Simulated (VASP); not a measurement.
Write the native input for VASP 6.6.1 that does the following.

* Task: single point
* Functional: PBE
* Potentials or basis: VASP PAW PBE potentials, release 64 (C, O)
* Cutoff: 520 eV
* k mesh: 1 × 1 × 1
* Occupations: fermi-dirac, width 0.05 eV
* Spin: no spin polarisation
* Dipole correction: no
* Further INCAR settings: LREAL = Auto; ALGO = Normal; EDIFF = 1e-06; NBANDS = 120

The structure of CO2 lies in POSCAR:

```
CO2
1.0
    8.5889170000      0.0000000000      0.0000000000
    0.0000000000      8.5889170000      0.0000000000
    0.0000000000      0.0000000000      8.5889170000
C O
12 24
Direct
    0.1112945905      0.2396926178      0.3486702689
    0.3875459502      0.9580835395      0.6101817028
    0.4250244821      0.2291092113      0.8875391391
    0.2975695306      0.8133621503      0.3180028402
    0.9252505293      0.6744389310      0.5303928307
    0.9617044850      0.3927619745      0.7948033495
    0.5576023147      0.3250468016      0.4639467351
    0.7839870848      1.0105232126      0.7318850561
    0.0849001102      0.8212094726      0.0250089738
    0.6795734550      0.6207767522      0.1224368567
    0.4931355141      0.6056293244      0.8254009207
    0.6980623983      0.0259404067      0.2166396532
    0.0740256309      0.3304491125      0.2526046066
    0.1505661307      0.1487498366      0.4412896294
    0.3046367778      0.9378365165      0.7221282963
    0.4726207041      0.9906604057      0.5096917341
    0.3310079723      0.1962179865      0.9818234359
    0.5138249677      0.2583911336      0.7888188930
    0.2358504570      0.7461941942      0.4185859521
    0.3794657697      0.8809143225      0.2297379285
    0.9762697672      0.6993081898      0.6525735433
    0.8697487704      0.6443420049      0.4092599800
    1.0921400218      0.4012962286      0.7513403611
    0.8276247168      0.3805019888      0.8267864272
    0.4302754352      0.3697439386      0.4479028031
    0.6888295695      0.2813742408      0.4764512220
    0.7008799829      0.9767704124      0.8380916942
    0.8756400836      1.0215490498      0.6301260101
    0.0627436498      0.9495725713     -0.0207825969
    0.1325196180      0.7025449192      0.0696595391
    0.5916229019      0.5778376948      0.2148932165
    0.7782238436      0.6501285319      0.0351965213
    0.4001319375      0.5739489624      0.9278701843
    0.5781520534      0.6500004599      0.7324206300
    0.7368100076     -0.0862041163      0.2924582925
    0.6678956148      0.1365829941      0.1506010595
```

These files were run (other wordings do the same):

INCAR

```
  ALGO = Normal
  EDIFF = 1E-6
  ENCUT = 520
  GGA = PE
  GGA_COMPAT = False
  ISIF = 2
  ISMEAR = -1
  LASPH = True
  LCHARG = False
  LREAL = Auto
  LWAVE = False
  NBANDS = 120
  NELM = 120
  PREC = Accurate
  SIGMA = 0.05
```

KPOINTS

```
k-points
0
Gamma
  1 1 1
```

Potentials or basis: VASP PAW PBE potentials, release 64 (C, O).

Launch:

```bash
$ cat potpaw_PBE.64/C/POTCAR potpaw_PBE.64/O/POTCAR > POTCAR
$ mpirun -np 1 vasp_gam > vasp.out
```

Results of the run:

* Pressure: 1.1 GPa
* Largest force: 6.499 eV/Å
* Band gap on the k mesh: 6.12 eV

Caveat: the k points lie up to 0.73 Å⁻¹ apart; the atoms stand as in a frame of molecular dynamics.

It took 2.2 min on 1 thread of Intel(R) Xeon(R) Processor (Emerald Rapids), with other jobs on the host, peak memory 0.51 GiB.
